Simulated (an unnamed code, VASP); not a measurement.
## SnS2: VASP beside the unnamed code

File INCAR:

```
PREC = Accurate ; ENCUT = 400
EDIFF = 1E-6 ; ISMEAR = 0
SIGMA = 0.02 ; LREAL = False
LASPH = True ; NELM = 120
ALGO = Normal ; ISIF = 2
LWAVE = False ; LCHARG = False
LDIPOL = True ; IDIPOL = 3
DIPOL = 0.5 0.5 0.500 ; GGA = PE
IVDW = 12 ; NBANDS = 20
GGA_COMPAT = False ; NELMDL = -8
```

The input KPOINTS:

```
Automatic mesh
0
Gamma
  9 9 1
```

Contents of POSCAR:

```
SnS2
1.0
    3.8850000000      0.0000000000      0.0000000000
   -1.9425000000      3.3645086937      0.0000000000
    0.0000000000      0.0000000000     31.9155374534
S Sn
2 1
Direct
    0.0000000000      0.0000000000      0.4535166283
    0.6666666667      0.3333333333      0.5465120856
    0.3333333333      0.6666666667      0.5000147042
```

Input for the unnamed code:

```yaml
crystal:
  lattice:
    - [3.885, 0.0, 0.0]
    - [-1.9425, 3.3645086937, 0.0]
    - [0.0, 0.0, 31.9155374534]
  atoms:
    - { symbol: S, position: [0.0, 0.0, 0.4535166283] }
    - { symbol: Sn, position: [0.3333333333, 0.6666666667, 0.5000147042] }
    - { symbol: S, position: [0.6666666667, 0.3333333333, 0.5465120856] }
  periodic: [true, true, false]
basis:
  ecutwfc: 420
kpoints:
  mp_grid: { grid: [9, 9, 1] }
hamiltonian:
  xc: pbe
  dispersion: d3bj
scf:
  occupations: { method: gaussian, width: 0.02 }
output:
  forces: true
  stress: true
  eigenvalues: true
```

Alike in both runs: task single point; functional PBE; dispersion D3(BJ); k mesh 9 × 9 × 1; occupations gaussian, width 0.02 eV; no spin polarisation.

|  | VASP | unnamed code |
| --- | --- | --- |
| version | VASP 6.6.1 | unnamed code |
| potentials or method | VASP PAW PBE potentials, release 64 (S, Sn_d), cutoff 400 eV | scalar-relativistic, plane waves, PAW |
| valence electrons in the cell | 26 | 26 |

```csv
,VASP,unnamed code,unnamed code less VASP
gap on the k mesh at the Fermi level (eV),1.49,1.49,-0.002
least direct gap on the mesh (eV),1.62,1.62,+0.002
rms of the force components (eV/Å),0.299,0.298,-0.0010
```

The unnamed code's warnings: structure snapped to symmetry.

Cost of the runs:

|  | VASP | unnamed code |
| --- | --- | --- |
| wall time | not given | 4.8 s |
| run on | 1 core | 1 thread |
| processor | Intel Xeon Platinum 8259CL (Skylake/Cascade Lake) | Intel Xeon Platinum 8488C (Sapphire Rapids) |
| launch command | `mpirun -np 1 vasp_std > vasp.out` | `dft run input.yaml --threads 1 --pin off --max-ram 3072MiB --backend cpu --events-out ev --progress --plain --runs-dir out` |

Each run was timed once on a shared host, so it is rough. A run may also have computed things that aren't shown. The unnamed code was a development build. These times show the scale of the cost.
